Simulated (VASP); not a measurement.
# MnS (F-43m) in VASP: a series of runs, part 2 of 2

VASP 6.6.1. The steps go on from the part before.

## (3) Single point, PBE (17.78 Å³/atom)

This run uses another cell than the first one, of 17.78 Å³/atom.

The input, INCAR:

```
SYSTEM = MnS
  PREC = Accurate
  ENCUT = 500
  EDIFF = 1E-6
  ISMEAR = 0
  SIGMA = 0.05
  LREAL = .FALSE.
  LASPH = .TRUE.
  NELM = 120
  ALGO = Normal
  ISIF = 2
  LWAVE = .FALSE.
  LCHARG = .FALSE.
  GGA = PE
  NBANDS = 16
  GGA_COMPAT = .FALSE.
```

The input, KPOINTS:

```
regular mesh
0
G
  10 10 10
  0 0 0
```

The input, POSCAR:

```
MnS
1.0
    0.0000000000      2.6100753050      2.6100753050
    2.6100753050      0.0000000000      2.6100753050
    2.6100753050      2.6100753050      0.0000000000
Mn S
1 1
Direct
    0.0000000000      0.0000000000      0.0000000000
    0.2500000000      0.2500000000      0.2500000000
```

Potentials or basis: VASP PAW PBE potentials, release 64 (Mn_pv, S).

On the command line:

```console
cat potpaw_PBE.64/Mn_pv/POTCAR potpaw_PBE.64/S/POTCAR > POTCAR
mpirun -np 1 vasp_std > vasp.out
```

OUTCAR:

```text
SYSTEM = MnS
   PREC = Accurate
   ENCUT = 500
   EDIFF = 1E-6
   ISMEAR = 0
   LREAL = .FALSE.
   LASPH = .TRUE.
   NELM = 120
   ISIF = 2
   GGA = PE

 ion  position               nearest neighbor table
   1  0.000  0.000  0.000-   2 2.26   2 2.26   2 2.26   2 2.26
   2  0.250  0.250  0.250-   1 2.26   1 2.26   1 2.26   1 2.26

  LATTYP: Found a face centered cubic cell.
 ALAT       =     5.2201506100

  Lattice vectors:

 A1 = (   0.0000000000,   2.6100753050,   2.6100753050)
 A2 = (   2.6100753050,   0.0000000000,   2.6100753050)
 A3 = (   2.6100753050,   2.6100753050,   0.0000000000)

Analysis of symmetry for initial positions (statically):
=====================================================================
 Subroutine PRICEL returns:
 Original cell was already a primitive cell.

 Routine SETGRP: Setting up the symmetry group for a
 face centered cubic supercell.

 Subroutine GETGRP returns: Found 24 space group operations
 (whereof 24 operations were pure point group operations)
 out of a pool of 48 trial point group operations.

The static configuration has the point symmetry T_d .

Analysis of symmetry for dynamics (positions and initial velocities):
[... 162 lines left out ...]
 cond. band min:       5.6841485049   @ k =   0.5000   0.3000   0.1000
 fundamental gap:      0.0105424735
 Fermi energy:         5.6805831899

 k-point     1 :       0.0000    0.0000    0.0000
  band No.  band energies     occupation
      1     -41.9872      2.00000
      2     -41.9872      2.00000
      3     -41.9872      2.00000
      4      -8.7870      2.00000
      5       1.5654      2.00000
      6       1.5654      2.00000
[... 433 lines left out ...]
      3     -41.9907      2.00000
      4      -7.8077      2.00000
      5       0.1026      2.00000
      6       1.7390      2.00000
[... 8 lines left out ...]
     15      15.3940      0.00000
     16      16.3512      0.00000

 [... further k-points ...]

------------------------ aborting loop because EDIFF is reached ----------------------------------------

  FORCE on cell =-STRESS in cart. coord.  units (eV):
  Direction    XX          YY          ZZ          XY          YZ          ZX
  --------------------------------------------------------------------------------------
  -------------------------------------------------------------------------------------
  Total       -3.0669806     -3.0669806     -3.0669806      0.0000000      0.0000000      0.0000000
  in kB     -138.1759633   -138.1759633   -138.1759633      0.0000000      0.0000000      0.0000000
  external PRESSURE =    -138.1759633 kB  Pullay stress =       0.0000000 kB

 VOLUME and BASIS-vectors are now :
 -----------------------------------------------------------------------------
  energy-cutoff  :      500.00
  volume of cell :       35.56
      direct lattice vectors                 reciprocal lattice vectors
     0.000000000  2.610075305  2.610075305    -0.191565354  0.191565354  0.191565354
     2.610075305  0.000000000  2.610075305     0.191565354 -0.191565354  0.191565354
     2.610075305  2.610075305  0.000000000     0.191565354  0.191565354 -0.191565354

 POSITION                                       TOTAL-FORCE (eV/Angst)
 -----------------------------------------------------------------------------------
      0.00000      0.00000      0.00000        -0.000000      0.000000      0.000000
      1.30504      1.30504      1.30504         0.000000     -0.000000     -0.000000
 -----------------------------------------------------------------------------------
    total drift:                                0.000000      0.000000      0.000000

  FREE ENERGIE OF THE ION-ELECTRON SYSTEM (eV)
  ---------------------------------------------------
  free  energy   TOTEN  =       -13.4516643692 eV

  energy  without entropy=      -13.4465871164  energy(sigma->0) =      -13.44912574
```

OSZICAR:

```text
N       E                     dE             d eps       ncg     rms          rms(c)
DAV:   1     0.144212419531E+03    0.14421E+03   -0.10415E+04  1512   0.118E+03
DAV:   2    -0.871131865949E+01   -0.15292E+03   -0.14773E+03  1736   0.326E+02
DAV:   3    -0.149846512861E+02   -0.62733E+01   -0.62383E+01  1768   0.730E+01
DAV:   4    -0.150627283485E+02   -0.78077E-01   -0.78064E-01  1768   0.853E+00
DAV:   5    -0.150643942448E+02   -0.16659E-02   -0.16659E-02  1760   0.128E+00    0.131E+01
DAV:   6    -0.158788640237E+02   -0.81447E+00   -0.23271E+01  1520   0.551E+01    0.155E+01
DAV:   7    -0.134724918620E+02    0.24064E+01   -0.10551E+01  1504   0.401E+01    0.422E+00
DAV:   8    -0.134505599898E+02    0.21932E-01   -0.33400E-01  1520   0.556E+00    0.775E-01
DAV:   9    -0.134516570266E+02   -0.10970E-02   -0.23360E-02  1648   0.136E+00    0.311E-01
DAV:  10    -0.134516692498E+02   -0.12223E-04   -0.73319E-04  1904   0.263E-01    0.187E-01
DAV:  11    -0.134516755296E+02   -0.62799E-05   -0.36479E-04  1728   0.184E-01    0.649E-02
DAV:  12    -0.134516659507E+02    0.95790E-05   -0.12358E-04  1672   0.142E-01    0.227E-02
DAV:  13    -0.134516638327E+02    0.21179E-05   -0.13670E-05  1624   0.428E-02    0.765E-03
DAV:  14    -0.134516643692E+02   -0.53647E-06   -0.10082E-06   952   0.108E-02
   1 F= -.13451664E+02 E0= -.13449126E+02  d E =-.507725E-02
```

Wall time 41 s (1 thread of Intel Xeon 8259CL, shared host); peak memory 0.17 GiB.

What came out:

| Item | Value |
| --- | --- |
| Free energy | -13.4517 eV |
| Pressure | -13.8 GPa |
| Band gap on the k mesh | zero (an odd number of electrons rules out a gap without spin polarisation) |

Caveat: the cell stands under tension; an odd number of electrons without spin polarisation forces a metal; a magnetic or distorted state may lie lower; the run has no spin polarisation; semilocal functionals often make such compounds metallic where correlation or magnetic order opens a gap, which also shifts bond lengths. With open d or f shells a metallic result of PBE can be an artefact of self-interaction; +U or a hybrid may open a gap.

## (4) Single point, PBE (19.76 Å³/atom)

This run uses another cell than the first one, of 19.76 Å³/atom.

The input, INCAR:

```
PREC = Accurate ; ENCUT = 500
EDIFF = 1E-6 ; ISMEAR = 0
SIGMA = 0.05 ; LREAL = F
LASPH = T ; NELM = 120
ALGO = Normal ; ISIF = 2
LWAVE = F ; LCHARG = F
GGA = PE ; NBANDS = 16
GGA_COMPAT = F
```

The input, KPOINTS:

```
Automatic mesh
0
Gamma
  10 10 10
```

The input, POSCAR:

```
MnS
1.0
    0.0000000000      2.7033702769      2.7033702769
    2.7033702769      0.0000000000      2.7033702769
    2.7033702769      2.7033702769      0.0000000000
Mn S
1 1
Direct
    0.0000000000      0.0000000000      0.0000000000
    0.2500000000      0.2500000000      0.2500000000
```

Potentials or basis: VASP PAW PBE potentials, release 64 (Mn_pv, S).

On the command line:

```console
cat potpaw_PBE.64/Mn_pv/POTCAR potpaw_PBE.64/S/POTCAR > POTCAR
mpirun -np 1 vasp_std > vasp.out
```

OUTCAR:

```text
PREC = Accurate
   ENCUT = 500
   EDIFF = 1E-6
   ISMEAR = 0
   LREAL = F
   LASPH = T
   NELM = 120
   ISIF = 2
   GGA = PE

 ion  position               nearest neighbor table
   1  0.000  0.000  0.000-   2 2.34   2 2.34   2 2.34   2 2.34
   2  0.250  0.250  0.250-   1 2.34   1 2.34   1 2.34   1 2.34

  LATTYP: Found a face centered cubic cell.
 ALAT       =     5.4067405538

  Lattice vectors:

 A1 = (   0.0000000000,   2.7033702769,   2.7033702769)
[... 642 lines left out ...]
------------------------ aborting loop because EDIFF is reached ----------------------------------------

  FORCE on cell =-STRESS in cart. coord.  units (eV):
  Direction    XX          YY          ZZ          XY          YZ          ZX
  --------------------------------------------------------------------------------------
  -------------------------------------------------------------------------------------
  Total       -4.6370633     -4.6370633     -4.6370633     -0.0000000     -0.0000000      0.0000000
  in kB     -188.0212792   -188.0212792   -188.0212792     -0.0000000     -0.0000000      0.0000000
  external PRESSURE =    -188.0212792 kB  Pullay stress =       0.0000000 kB

 VOLUME and BASIS-vectors are now :
 -----------------------------------------------------------------------------
  energy-cutoff  :      500.00
  volume of cell :       39.51
      direct lattice vectors                 reciprocal lattice vectors
     0.000000000  2.703370277  2.703370277    -0.184954316  0.184954316  0.184954316
     2.703370277  0.000000000  2.703370277     0.184954316 -0.184954316  0.184954316
     2.703370277  2.703370277  0.000000000     0.184954316  0.184954316 -0.184954316

 POSITION                                       TOTAL-FORCE (eV/Angst)
 -----------------------------------------------------------------------------------
      0.00000      0.00000      0.00000         0.000000      0.000000      0.000000
      1.35169      1.35169      1.35169        -0.000000     -0.000000     -0.000000
 -----------------------------------------------------------------------------------
    total drift:                                0.000000      0.000000      0.000000

  FREE ENERGIE OF THE ION-ELECTRON SYSTEM (eV)
  ---------------------------------------------------
  free  energy   TOTEN  =       -13.0447619425 eV

  energy  without entropy=      -13.0393496318  energy(sigma->0) =      -13.04205579
```

Wall time 40 s (1 thread of Intel Xeon 8259CL, shared host); peak memory 0.17 GiB.

What came out:

- Free energy: -13.0448 eV
- Pressure: -18.8 GPa
- Band gap on the k mesh: zero (an odd number of electrons rules out a gap without spin polarisation)

Caveat: the cell stands under tension; an odd number of electrons without spin polarisation forces a metal; a magnetic or distorted state may lie lower; the run has no spin polarisation; semilocal functionals often make such compounds metallic where correlation or magnetic order opens a gap, which also shifts bond lengths.

## (5) Summary

```tsv
cell	gap on the mesh (eV)	pressure (GPa)
a = 3.564 Å, angles 60.0°, 2 atoms	none	-4.4
a = 3.691 Å, angles 60.0°, 2 atoms	none	-13.8
a = 3.823 Å, angles 60.0°, 2 atoms	none	-18.8
```

Alike in all rows: task single point; level PBE; potentials or basis VASP PAW PBE potentials, release 64 (Mn_pv, S); no spin polarisation; k mesh 10 × 10 × 10; cutoff (eV) 500; smearing gaussian 0.05 eV.

Caveats: the cell stands under tension; an odd number of electrons without spin polarisation forces a metal; a magnetic or distorted state may lie lower; the run has no spin polarisation; semilocal functionals often make such compounds metallic where correlation or magnetic order opens a gap, which also shifts bond lengths.

Total energies depend on the potentials used, so only differences within one code and one set of settings carry meaning.
